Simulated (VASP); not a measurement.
Set up this calculation in VASP 6.6.1, as the native input.

```yaml
Task: relaxation of the atoms
Functional: PBE
Dispersion: D3(BJ)
Potentials_or_basis: VASP PAW PBE potentials, release 64 (W_sv, F)
Cutoff: 520 eV
k_mesh: 1 × 1 × 1
Occupations: gaussian, width 0.005 eV
Spin: no spin polarisation
Dipole_correction: no
Further_INCAR_settings: ALGO = Normal; EDIFF = 1e-07; ISYM = 0; NELMDL = -8; IBRION = 2; EDIFFG = -0.01; NSW = 100
```

The structure of WF6 lies in POSCAR:

```
WF6
1.0
   14.6718221961      0.0000000000      0.0000000000
    0.0000000000     14.7184616229      0.0000000000
    0.0000000000      0.0000000000     15.0000000000
W F
1 6
Direct
    0.5008781621      0.4992181362      0.5003073780
    0.6251317712      0.5002217493      0.4991251334
    0.3748682288      0.4991165967      0.5008721853
    0.4996010775      0.6263196426      0.4992860654
    0.4995512904      0.3736803574      0.5014153388
    0.4990213807      0.4995166241      0.6234075869
    0.4997998150      0.5000297507      0.3765924131
```

The input as run:

INCAR

```
SYSTEM = WF6
PREC = Accurate ; ENCUT = 520
EDIFF = 1E-7 ; ISMEAR = 0
SIGMA = 0.005 ; LREAL = .False.
LASPH = .True. ; NELM = 120
ALGO = Normal ; ISIF = 2
LWAVE = .False. ; LCHARG = .False.
GGA = PE ; IVDW = 12
IBRION = 2 ; NSW = 100
EDIFFG = -0.01 ; ISYM = 0
GGA_COMPAT = .False. ; NELMIN = 4
NELMDL = -8
```

KPOINTS

```
Automatic mesh
0
Gamma
  1 1 1
  0 0 0
```

Potentials or basis: VASP PAW PBE potentials, release 64 (W_sv, F).

Command:

```sh
$ cat potpaw_PBE.64/W_sv/POTCAR potpaw_PBE.64/F/POTCAR > POTCAR
$ mpirun -np 1 vasp_gam > vasp.out
```

It gave:

```json
{
  "Energy gained by relaxing": "7.9 meV/atom",
  "Ionic steps": "15",
  "Largest force after relaxing": "0.004 eV/Å",
  "Gap between the frontier levels": "5.15 eV",
  "Dispersion energy per atom": "-0.018 eV"
}
```

Caveat: spin-orbit coupling is left out, which moves the levels of the heavy elements.

It took 60 min on 1 thread of Intel(R) Xeon(R) Platinum 8259CL CPU @ 2.50GHz (Skylake/Cascade Lake) (shared host), peak memory 1.9 GiB.
